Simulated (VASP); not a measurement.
# Co (P2_1/m) in VASP: single point with PBE

Aim: the single point of Co with PBE.

Program: VASP 6.6.1. These are calculated values, not measurements. Logs are shortened: lines on timing, memory, paths and dates and some standing lists are left out, and cuts for length are marked.

## (1) The cell of the first run

It takes space group P2_1/m (No. 11, monoclinic). Conventional cell: a = 2.507 Å, b = 4.069 Å, c = 2.507 Å, α = 90.00°, β = 120.00°, γ = 90.00°. Co (site symmetry m) has 12 Co at 2.48 to 2.51 Å within 3.3 Å.

## (2) Single point, PBE, collinear spin, antiferromagnetic start

INCAR

```
ALGO = Normal
EDIFF = 1E-6
ENCUT = 600
GGA = PE
GGA_COMPAT = F
ISIF = 2
ISMEAR = 0
ISPIN = 2
LASPH = T
LCHARG = F
LMAXMIX = 4
LORBIT = 11
LREAL = F
LWAVE = F
MAGMOM = 1.8 -1.8
NBANDS = 20
NELM = 200
PREC = Accurate
SIGMA = 0.1
```

KPOINTS

```
k-points
0
Gamma
  4 4 2
```

POSCAR

```
Co
1.0
    2.5070000000      0.0000000000      0.0000000000
   -1.2535000000      2.1711256870      0.0000000000
    0.0000000000      0.0000000000      4.0690000000
Co
2
Direct
    0.3333333330      0.6666666670      0.2500000000
    0.6766666670      0.3333333330      0.7500000000
```

Potentials or basis: VASP PAW PBE potentials, release 64 (Co).

The run is started by

```sh
$ cat potpaw_PBE.64/Co/POTCAR > POTCAR
$ mpirun -np 1 vasp_std > vasp.out
```

OUTCAR:

```text
EDIFF = 1E-6
   ENCUT = 600
   GGA = PE
   ISIF = 2
   ISMEAR = 0
   ISPIN = 2
   LASPH = T
   LORBIT = 11
   LREAL = F
   NELM = 200
   PREC = Accurate

 ion  position               nearest neighbor table
   1  0.333  0.667  0.250-   2 2.48   2 2.48   2 2.50   2 2.50   2 2.51   2 2.51
   2  0.677  0.333  0.750-   1 2.48   1 2.48   1 2.50   1 2.50   1 2.51   1 2.51

  LATTYP: Found a hexagonal cell.
 ALAT       =     2.5070000000
 C/A-ratio  =     1.6230554448

  Lattice vectors:

 A1 = (   2.5070000000,   0.0000000000,   0.0000000000)
 A2 = (  -1.2535000000,   2.1711256870,   0.0000000000)
 A3 = (   0.0000000000,   0.0000000000,   4.0690000000)

Analysis of symmetry for initial positions (statically):
=====================================================================
 Subroutine PRICEL returns:
 Original cell was already a primitive cell.

 Routine SETGRP: Setting up the symmetry group for a
 hexagonal supercell.

 Subroutine GETGRP returns: Found  4 space group operations
 (whereof  1 operations were pure point group operations)
 out of a pool of 24 trial point group operations.

The static configuration has the point symmetry C_1 .
 The point group associated with its full space group is C_2h.

Analysis of symmetry for dynamics (positions and initial velocities):
=====================================================================
 Subroutine PRICEL returns:
 Original cell was already a primitive cell.

 Routine SETGRP: Setting up the symmetry group for a
 hexagonal supercell.

 Subroutine GETGRP returns: Found  4 space group operations
 (whereof  1 operations were pure point group operations)
 out of a pool of 24 trial point group operations.

The dynamic configuration has the point symmetry C_1 .
 The point group associated with its full space group is C_2h.

Analysis of structural, dynamic, and magnetic symmetry:
=====================================================================
 Subroutine PRICEL returns:
 Original cell was already a primitive cell.

 Routine SETGRP: Setting up the symmetry group for a
 hexagonal supercell.

 Subroutine GETGRP returns: Found  4 space group operations
 (whereof  1 operations were pure point group operations)
 out of a pool of 24 trial point group operations.

The overall configuration has the point symmetry C_1 .
 The point group associated with its full space group is C_2h.

 Subroutine INISYM returns: Found  4 space group operations
 (whereof  1 operations are pure point group operations),
 and found     1 'primitive' translations

----------------------------------------------------------------------------------------

                                     Primitive cell

  volume of cell :      22.1476

  direct lattice vectors                    reciprocal lattice vectors
     2.507000000  0.000000000  0.000000000     0.398883127  0.230295281  0.000000000
    -1.253500000  2.171125687  0.000000000     0.000000000  0.460590562  0.000000000
     0.000000000  0.000000000  4.069000000     0.000000000  0.000000000  0.245760629

  length of vectors
     2.507000000  2.507000000  4.069000000     0.460590562  0.460590562  0.245760629

  position of ions in fractional coordinates (direct lattice)
     0.333333333  0.666666667  0.250000000
     0.676666667  0.333333333  0.750000000

  ion indices of the primitive-cell ions
   primitive index   ion index
                 1           1
                 2           2

----------------------------------------------------------------------------------------

 KPOINTS: k-points

Automatic generation of k-mesh.
 Grid dimensions read from file:
 generate k-points for:    4    4    2

 Generating k-lattice:

  Cartesian coordinates                     Fractional coordinates (reciprocal lattice)
     0.099720782  0.057573820  0.000000000     0.250000000  0.000000000  0.000000000
     0.000000000  0.115147640  0.000000000     0.000000000  0.250000000  0.000000000
     0.000000000  0.000000000  0.122880315     0.000000000  0.000000000  0.500000000

  Length of vectors
     0.115147640  0.115147640  0.122880315

  Shift w.r.t. Gamma in fractional coordinates (k-lattice)
     0.000000000  0.000000000  0.000000000

 Subroutine IBZKPT returns following result:
 ===========================================

 Found     20 irreducible k-points:

 Following reciprocal coordinates:
            Coordinates               Weight
  0.000000  0.000000  0.000000      1.000000
  0.250000  0.000000  0.000000      2.000000
  0.000000  0.250000  0.000000      2.000000
 -0.250000  0.250000  0.000000      2.000000
  0.500000  0.000000  0.000000      1.000000
  0.000000  0.500000  0.000000      1.000000
[... 12 lines left out ...]
 -0.250000  0.500000  0.500000      2.000000
  0.500000  0.250000  0.500000      2.000000
   k-points           NKPTS =     20   k-points in BZ     NKDIM =     20   number of bands    NBANDS=     20
   number of dos      NEDOS =    301   number of ions     NIONS =      2
   total plane-waves  NPLWV =  14400
   dimension x,y,z NGX =    20 NGY =   20 NGZ =   36
   dimension x,y,z NGXF=    40 NGYF=   40 NGZF=   72
   ions per type =               2
   NGX,Y,Z   is equivalent  to a cutoff of  13.26, 13.26, 14.71 a.u.
   NGXF,Y,Z  is equivalent  to a cutoff of  26.53, 26.53, 29.42 a.u.
 SYSTEM =  unknown system
   PREC   = accura    normal or accurate (medium, high low for compatibility)
   ISTART =      0    job   : 0-new  1-cont  2-samecut
   ICHARG =      2    charge: 1-file 2-atom 10-const
   ISPIN  =      2    spin polarized calculation?
   LNONCOLLINEAR =      F non collinear calculations
   LSORBIT =      F    spin-orbit coupling
   LASPH  =      T    aspherical Exc in radial PAW
   ENCUT  =  600.0 eV  44.10 Ry    6.64 a.u.   5.01  5.01  8.13*2*pi/ulx,y,z
   NELM   =    200;   NELMIN=  2; NELMDL= -5     # of ELM steps
   EDIFF  = 0.1E-05   stopping-criterion for ELM
   LREAL  =      F    real-space projection
   EDIFFG = 0.1E-04   stopping-criterion for IOM
   NSW    =      0    number of steps for IOM
   IBRION =     -1    ionic relax: 0-MD 1-quasi-New 2-CG
   NFREE  =      0    steps in history (QN), initial steepest desc. (CG)
   ISIF   =      2    stress and relaxation
   ISYM   =      2    0-nonsym 1-usesym 2-fastsym
   POTIM  = 0.5000    time-step for ionic-motion
   TEBEG  =    0.0;   TEEND  =   0.0 temperature during run
   PSTRESS=    0.0 pullay stress
   NELECT =      18.0000    total number of electrons
   NUPDOWN=      -1.0000    fix difference up-down
   EMIN   =  10.00;   EMAX   =-10.00  energy-range for DOS
   EFERMI =   0.00;   METHOD = LEGACY
   ISMEAR =     0;   SIGMA  =   0.10  broadening in eV -4-tet -1-fermi 0-gaus
   EFERMI_NEDOS =   21; number of points for ismear=-14 and -15
   IALGO  =     38    algorithm
   IMIX   =      4    mixing-type and parameters
     AMIX     =   0.40;   BMIX     =  1.00
     AMIX_MAG =   1.60;   BMIX_MAG =  1.00
  volume/ion in A,a.u.               =      11.07        74.73
  Fermi-wavevector in a.u.,A,eV,Ry     =   1.527765  2.887058 31.756911  2.334067
  Thomas-Fermi vector in A             =   2.635617
   LORBIT       =     11    0 simple, 1 ext, 2 COOP (PROOUT), +10 PAW based schemes
   GGA     = PE    functional components
   LHFCALC =     F    Hartree Fock is set to
   AEXX    =    0.0000 exact exchange contribution
   IVDW    =     0    specifies the selected vdW correction
   LEPSILON=     F    determine dielectric tensor
   LRPA    =     F    only Hartree local field effects (RPA)
 spin polarized calculation
 Gauss-broadening in eV      SIGMA  =   0.10
  energy-cutoff  :      600.00
  volume of cell :       22.15
 maximum number of plane-waves:       749
   NGX =  9   NGY =  9   NGZ = 17

 number of electron      18.0000000 magnetization      -0.0000000

 number of electron      18.0000000 magnetization       0.0000000

 Free energy of the ion-electron system (eV)
  ---------------------------------------------------
  ext. energy  EPLUGINS =         0.00000000
  ---------------------------------------------------
  free energy    TOTEN  =       -13.70878922 eV

  energy without entropy =      -13.68407079  energy(sigma->0) =      -13.69643001

 E-fermi :   9.9942     XC(G=0): -13.2993

 val. band max:        9.9891825544   @ k =   0.0000   0.0000   0.0000
 cond. band min:      10.0063063444   @ k =   0.2500   0.2500   0.0000
 fundamental gap:      0.0171237900
 Fermi energy:         9.9941511249

 spin component 1

 k-point     1 :       0.0000    0.0000    0.0000
  band No.  band energies     occupation
      1       1.1673      1.00000
      2       5.3769      1.00000
      3       8.1064      1.00000
      4       8.1475      1.00000
      5       8.1658      1.00000
      6       8.4730      1.00000
[... 12 lines left out ...]
     19      35.6631      0.00000
     20      35.7425      0.00000

 k-point     2 :       0.2500    0.0000    0.0000
  band No.  band energies     occupation
      1       3.1793      1.00000
      2       6.2686      1.00000
      3       7.0726      1.00000
      4       7.3876      1.00000
      5       8.1052      1.00000
      6       8.4042      1.00000
[... 12 lines left out ...]
     19      34.2707      0.00000
     20      38.0720      0.00000
[... 372 lines left out ...]
      2       6.1704      1.00000
      3       7.2762      1.00000
      4       7.3181      1.00000
      5       7.6827      1.00000
      6       7.7018      1.00000
[... 12 lines left out ...]
     19      36.5733      0.00000
     20      36.5752      0.00000

 k-point    20 :       0.5000    0.2500    0.5000
  band No.  band energies     occupation
      1       6.1496      1.00000
      2       6.1658      1.00000
      3       7.2614      1.00000
      4       7.3022      1.00000
      5       7.7037      1.00000
      6       7.7239      1.00000
[... 12 lines left out ...]
     19      36.5228      0.00000
     20      36.5244      0.00000
 Fermi energy:         9.9941511249

 spin component 2

 k-point     1 :       0.0000    0.0000    0.0000
  band No.  band energies     occupation
      1       1.1673      1.00000
      2       5.3769      1.00000
      3       8.1064      1.00000
      4       8.1475      1.00000
      5       8.1658      1.00000
      6       8.4730      1.00000
[... 12 lines left out ...]
     19      35.6631      0.00000
     20      35.7425      0.00000

 k-point     2 :       0.2500    0.0000    0.0000
  band No.  band energies     occupation
      1       3.1793      1.00000
      2       6.2686      1.00000
      3       7.0726      1.00000
      4       7.3876      1.00000
      5       8.1052      1.00000
      6       8.4042      1.00000
[... 12 lines left out ...]
     19      34.2707      0.00000
     20      38.0689      0.00000
[... 373 lines left out ...]
      3       7.2762      1.00000
      4       7.3181      1.00000
      5       7.6827      1.00000
      6       7.7018      1.00000
[... 12 lines left out ...]
     19      36.5733      0.00000
     20      36.5752      0.00000

 k-point    20 :       0.5000    0.2500    0.5000
  band No.  band energies     occupation
      1       6.1496      1.00000
      2       6.1658      1.00000
      3       7.2614      1.00000
      4       7.3022      1.00000
      5       7.7037      1.00000
      6       7.7239      1.00000
[... 12 lines left out ...]
     19      36.5228      0.00000
     20      36.5244      0.00000

------------------------ aborting loop because EDIFF is reached ----------------------------------------

  FORCE on cell =-STRESS in cart. coord.  units (eV):
  Direction    XX          YY          ZZ          XY          YZ          ZX
  --------------------------------------------------------------------------------------
  -------------------------------------------------------------------------------------
  Total       -3.1495349     -3.1491795     -1.9574706      0.0199744      0.0000000      0.0000000
  in kB     -227.8400216   -227.8143128   -141.6050792      1.4449623      0.0000000      0.0000000
  external PRESSURE =    -199.0864712 kB  Pullay stress =       0.0000000 kB

 VOLUME and BASIS-vectors are now :
 -----------------------------------------------------------------------------
  energy-cutoff  :      600.00
  volume of cell :       22.15
      direct lattice vectors                 reciprocal lattice vectors
     2.507000000  0.000000000  0.000000000     0.398883127  0.230295281  0.000000000
    -1.253500000  2.171125687  0.000000000     0.000000000  0.460590562  0.000000000
     0.000000000  0.000000000  4.069000000     0.000000000  0.000000000  0.245760629

 POSITION                                       TOTAL-FORCE (eV/Angst)
 -----------------------------------------------------------------------------------
     -0.00000      1.44742      1.01725         0.054574      0.001321      0.000000
      1.27857      0.72371      3.05175        -0.054574     -0.001321     -0.000000
 -----------------------------------------------------------------------------------
    total drift:                               -0.000001      0.000003     -0.000000

  FREE ENERGIE OF THE ION-ELECTRON SYSTEM (eV)
  ---------------------------------------------------
  free  energy   TOTEN  =       -13.7087892222 eV

  energy  without entropy=      -13.6840707917  energy(sigma->0) =      -13.69643001

 total charge

# of ion       s       p       d       tot
------------------------------------------
    1        0.470   0.490   7.275   8.234
    2        0.470   0.490   7.275   8.234
--------------------------------------------------
tot          0.940   0.980  14.549  16.469

 magnetization (x)

# of ion       s       p       d       tot
------------------------------------------
    1        0.000   0.000  -0.038  -0.038
    2       -0.000  -0.000   0.038   0.038
--------------------------------------------------
tot          0.000   0.000   0.000   0.000
```

Run time: 72 s. Hardware: 1 thread of Intel Xeon (Emerald Rapids), shared host; peak memory 0.16 GiB.

What came out:

| Property | Result |
| --- | --- |
| Free energy | -13.7088 eV |
| Pressure | -19.9 GPa |
| Largest force | 0.055 eV/Å |
| Band gap on the k mesh | zero (filled and empty bands overlap) |
| Net moment | 0.00 μB per cell |
| Site moments | Co -0.04, +0.04 μB |
| Valence electrons inside the program's atomic spheres | Co 8.23 |

Forces in eV/Å, atoms in the order of the input:
```
Co   0.055  0.001  0.000
Co  -0.055 -0.001  0.000
```

Caveat: the k points lie up to 0.77 Å⁻¹ apart, too coarse for converged energies and pressures of a metal; the moments typed at the start vanished in this run.
